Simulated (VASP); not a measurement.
Input of a VASP 6.6.1 run:

Contents of INCAR:

```
  ALGO = Normal
  EDIFF = 1E-8
  ENCUT = 400
  GGA = CA
  GGA_COMPAT = F
  ISIF = 2
  ISMEAR = -1
  LASPH = T
  LCHARG = F
  LEFG = T
  LREAL = F
  LWAVE = F
  NBANDS = 12
  NELM = 120
  PREC = Accurate
  SIGMA = 0.05
```

Contents of KPOINTS:

```
k-points
0
Gamma
  9 9 9
```

The input POSCAR:

```
SbAs
1.0
    0.0000000000      3.2749750562      3.2749750562
    3.2749750562      0.0000000000      3.2749750562
    3.2749750562      3.2749750562      0.0000000000
As Sb
1 1
Direct
    0.0000000000      0.0000000000      0.0000000000
    0.2500000000      0.2500000000      0.2500000000
```

Potentials or basis: VASP PAW LDA potentials, release 64 (As, Sb).

Run with:

```sh
$ cat potpaw_LDA.64/As/POTCAR potpaw_LDA.64/Sb/POTCAR > POTCAR
$ mpirun -np 1 vasp_std > vasp.out
```

Q: What does it give for the pressure?

A: -2.8 GPa.

Q: Estimate the band gap on the k mesh.

A: Zero (bands 5 and 6 overlap by 0.87 eV).

Caveat: spin-orbit coupling is left out, which moves the levels of the heavy elements.

Timing: the VASP run behind this (2 atoms in its input) took 33 s on one MPI rank of Intel Xeon 8259CL. The host was shared with other jobs.
